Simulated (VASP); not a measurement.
Input of a VASP 6.6.1 run:

File INCAR:

```
PREC = Accurate
ENCUT = 500
EDIFF = 1E-6
ISMEAR = 0
SIGMA = 0.2
LREAL = False
LASPH = True
NELM = 120
ALGO = Normal
ISIF = 2
LWAVE = False
LCHARG = False
GGA = PE
NBANDS = 30
GGA_COMPAT = False
```

The input KPOINTS:

```
regular mesh
0
Gamma
  4 4 4
```

POSCAR

```
Si2Sb5Se
1.0
    5.9626575547      0.0000000000      0.0000000000
    0.0000000000      5.9626575547      0.0000000000
   -2.9813287774     -2.9813287774      5.8946967928
Si Sb Se
2 5 1
Direct
    0.0000000000      0.5000000000      0.0000000000
    0.5000000000      0.0000000000      0.0000000000
    0.2500000000      0.7500000000      0.5000000000
    0.7500000000      0.2500000000      0.5000000000
    0.7461047587      0.7461047587      0.4922095175
    0.2538952413      0.2538952413      0.5077904825
    0.0000000000      0.0000000000      1.0000000000
    0.5000000000      0.5000000000      0.0000000000
```

Potentials or basis: VASP PAW PBE potentials, release 64 (Si, Sb, Se).

Launch:

```bash
$ cat potpaw_PBE.64/Si/POTCAR potpaw_PBE.64/Sb/POTCAR potpaw_PBE.64/Se/POTCAR > POTCAR
$ mpirun -np 1 vasp_std > vasp.out
```

What does it give for the pressure?

0.1 GPa.

What does it give for the band gap on the k mesh?

Zero (an odd number of electrons rules out a gap without spin polarisation).

Predict the largest force.

0.130 eV/Å.

Forces on the atoms (eV/Å):
```
Si   0.000  0.000  0.000
Si   0.000  0.000  0.000
Sb   0.000  0.000  0.000
Sb   0.000  0.000  0.000
Sb   0.000  0.000 -0.130
Sb   0.000  0.000  0.130
Sb   0.000  0.000  0.000
Se   0.000  0.000  0.000
```

Caveat: spin-orbit coupling is left out, which moves the levels of the heavy elements; an odd number of electrons without spin polarisation forces a metal; a magnetic or distorted state may lie lower.

Timing: the PBE single point behind this (8 atoms in its input) needed 74 s of wall time on one MPI rank of Intel Xeon (Emerald Rapids). The host was shared with other jobs, which can slow a run.
